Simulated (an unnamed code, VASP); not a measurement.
One calculation of Ca, two programs

POSCAR

```
Ca
1.0
   -2.2400000000      2.2400000000      2.1280000000
    2.2400000000     -2.2400000000      2.1280000000
    2.2400000000      2.2400000000     -2.1280000000
Ca
1
Direct
    0.0000000000      0.0000000000      0.0000000000
```

The input INCAR.step1:

```
PREC = Accurate
ENCUT = 550
ISMEAR = 0
SIGMA = 0.15
LREAL = False
LASPH = True
NELM = 120
NBANDS = 11
GGA = PE
ALGO = Normal
EDIFF = 1E-5
LWAVE = True
LCHARG = False
GGA_COMPAT = False
```

Contents of INCAR.step2:

```
PREC = Accurate
ENCUT = 550
EDIFF = 1E-6
ISMEAR = 0
SIGMA = 0.15
LREAL = False
LASPH = True
NELM = 120
ALGO = Normal
ISIF = 2
LWAVE = False
LCHARG = False
METAGGA = R2SCAN
LMIXTAU = True
NBANDS = 11
ISTART = 1
GGA_COMPAT = False
```

File KPOINTS:

```
regular mesh
0
Gamma
  16 16 16
```

Input for the unnamed code:

```yaml
crystal:
  lattice:
    - [-2.24, 2.24, 2.128]
    - [2.24, -2.24, 2.128]
    - [2.24, 2.24, -2.128]
  atoms:
    - { symbol: Ca, position: [0.0, 0.0, 0.0] }
basis:
  ecutwfc: 500
kpoints:
  mp_grid: { grid: [16, 16, 16] }
hamiltonian:
  xc: r2scan
scf:
  occupations: { method: gaussian, width: 0.15 }
output:
  forces: true
  stress: true
  eigenvalues: true
  write_density: true
  write_potential: true
  elf: true
  volumetric_format: npy
```

Change from the starting cell: strain +0.000 along x and y, -0.050 along z, atoms carried along.

Alike in both runs: task single point; functional r2SCAN; k mesh 16 × 16 × 16; occupations gaussian, width 0.15 eV; no spin polarisation.

```csv
,VASP,unnamed code
version,VASP 6.6.1,unnamed code
potentials or method,"VASP PAW PBE potentials, release 64 (Ca_sv)","scalar-relativistic, plane waves, PAW"
plane-wave cutoff (eV),550,500
valence electrons in the cell,10,10
```

```tsv
	VASP	unnamed code	unnamed code less VASP
gap on the k mesh at the Fermi level (eV)	none	none	-
pressure (GPa)	0.3	0.2	-0.07
traceless stress, the component that is largest in VASP (GPa)	0.07	0.07	+0.002
```

VASP's potentials were made for PBE, not for r2SCAN. A gap of «none» marks a metal or a gap that the smearing closes.

Cost of the runs:

|  | unnamed code | VASP |
| --- | --- | --- |
| wall time | 22 s | not given |
| run on | 1 thread | 1 core |
| processor | Arm Neoverse V1 | virtual AMD Turin |
| launch command | `dft run input.yaml --threads 1 --pin off --max-ram 2560MiB --backend cpu --events-out ev --progress --plain --runs-dir out` | `mpirun -np 1 vasp_std > vasp.out` |

Each time is that of a single run on a host shared with other jobs, which can slow it. A run may also have computed things that aren't shown. The unnamed code was a development build.
